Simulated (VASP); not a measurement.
Write the native input for VASP 6.6.1 that does the following.

```yaml
Task: single point
Functional: PBE
Potentials_or_basis: VASP PAW PBE potentials, release 64 (Ta_pv, Pt, Br)
Cutoff: 520 eV
k_mesh: 4 × 4 × 4
Occupations: gaussian, width 0.1 eV
Spin: no spin polarisation
Dipole_correction: no
Further_INCAR_settings: ALGO = Normal; EDIFF = 1e-06; NBANDS = 42
```

The structure of TaPtBr6 lies in POSCAR:

```
TaPtBr6
1.0
    0.0000000000      5.3210830000      5.3210830000
    5.3210830000      0.0000000000      5.3210830000
    5.3210830000      5.3210830000      0.0000000000
Ta Pt Br
1 1 6
Direct
    0.5000000000      0.5000000000      0.5000000000
    0.0000000000      0.0000000000      0.0000000000
    0.2449100000      0.2449100000      0.7550900000
    0.7550900000      0.7550900000      0.2449100000
    0.7550900000      0.2449100000      0.2449100000
    0.2449100000      0.7550900000      0.7550900000
    0.2449100000      0.7550900000      0.2449100000
    0.7550900000      0.2449100000      0.7550900000
```

The cell was generated, and may not be a known phase.

One way to write it, as run:

INCAR

```
SYSTEM = TaPtBr6
  ALGO = Normal
  EDIFF = 1E-6
  ENCUT = 520
  GGA = PE
  ISIF = 2
  ISMEAR = 0
  LASPH = .True.
  LCHARG = .False.
  LREAL = .False.
  LWAVE = .False.
  NBANDS = 42
  NELM = 100
  PREC = Accurate
  SIGMA = 0.1
```

KPOINTS

```
k-points
0
Gamma
  4 4 4
  0 0 0
```

Potentials or basis: VASP PAW PBE potentials, release 64 (Ta_pv, Pt, Br).

Command:

```bash
$ cat potpaw_PBE.64/Ta_pv/POTCAR potpaw_PBE.64/Pt/POTCAR potpaw_PBE.64/Br/POTCAR > POTCAR
$ mpirun -np 1 vasp_std > vasp.out
```

Results of the run:

- Pressure: -2.7 GPa
- Largest force: 1.622 eV/Å
- Band gap on the k mesh: zero (an odd number of electrons rules out a gap without spin polarisation)

Caveat: spin-orbit coupling is left out, which moves the levels of the heavy elements; an odd number of electrons without spin polarisation forces a metal; a magnetic or distorted state may lie lower.

Run time: 86 s on 1 thread of AMD EPYC 9R45 96-Core Processor (Zen 5), on a shared host, peak memory 0.43 GiB.
